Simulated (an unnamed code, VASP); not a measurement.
# SiC: VASP beside the unnamed code

```
C Si
1.0
     3.16200    0.00000    0.00000
    -1.58100    2.73837    0.00000
     0.00000    0.00000   28.00000
C Si
1 1
Direct
  0.33333 0.66667 0.50511
  0.66667 0.33333 0.49489
```

Alike in both runs: task single point; functional r2SCAN; k mesh 9 × 9 × 1; occupations gaussian, width 0.02 eV; no spin polarisation.

```csv
,VASP,unnamed code
version,VASP 6.6.1,unnamed code
potentials or method,"VASP PAW PBE potentials, release 64 (C, Si), cutoff 580 eV","scalar-relativistic, plane waves, PAW"
valence electrons in the cell,8,8
```

```csv
,VASP,unnamed code,unnamed code less VASP
gap on the k mesh at the Fermi level (eV),2.15,2.16,+0.013
least direct gap on the mesh (eV),2.15,2.16,+0.013
rms of the force components (eV/Å),1.055,1.049,-0.0061
```

VASP's potentials were made for PBE, not for r2SCAN. Atom by atom the forces differ by 0.006 eV/Å (rms over components).

How long it took:

|  | VASP | unnamed code |
| --- | --- | --- |
| wall time | not given | 10 s |
| run on | 1 core | 1 thread |
| processor | Intel Xeon 6975P-C (Granite Rapids) | Arm Neoverse V1 |
| launch command | `mpirun -np 1 vasp_std > vasp.out` | `dft run input.yaml --threads 1 --pin off --max-ram 3072MiB --backend cpu --events-out ev --progress --plain --runs-dir out` |

Each time is that of a single run on a shared host, so it is rough. A run may also have computed things that aren't shown. The unnamed code was a development build.
